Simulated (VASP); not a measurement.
Here is a VASP 6.6.1 calculation.

The input INCAR:

```
SYSTEM = RbCu
PREC = Accurate
ENCUT = 600
EDIFF = 1E-6
ISMEAR = 0
SIGMA = 0.1
LREAL = .False.
LASPH = .True.
NELM = 120
ALGO = Normal
ISIF = 2
LWAVE = .False.
LCHARG = .False.
GGA = PE
NBANDS = 17
GGA_COMPAT = .False.
```

The input KPOINTS:

```
Automatic mesh
0
Gamma
  6 6 6
  0 0 0
```

POSCAR

```
RbCu
1.0
    0.0000000000      3.5377486151      3.5377486151
    3.5377486151      0.0000000000      3.5377486151
    3.5377486151      3.5377486151      0.0000000000
Rb Cu
1 1
Direct
    0.5000000000      0.5000000000      0.5000000000
    0.0000000000      0.0000000000      0.0000000000
```

Potentials or basis: VASP PAW PBE potentials, release 64 (Rb_sv, Cu).

Launch:

```sh
$ cat potpaw_PBE.64/Rb_sv/POTCAR potpaw_PBE.64/Cu/POTCAR > POTCAR
$ mpirun -np 1 vasp_std > vasp.out
```

(1) What does it give for the pressure?

(2) What does it give for the band gap on the k mesh?

## Answers

(1) 0.2 GPa.

(2) 1.25 eV.

Timing: the PBE single point behind this (2 atoms in its input) took 38 s on one MPI rank of Intel Xeon 8481C. The host was shared with other jobs.
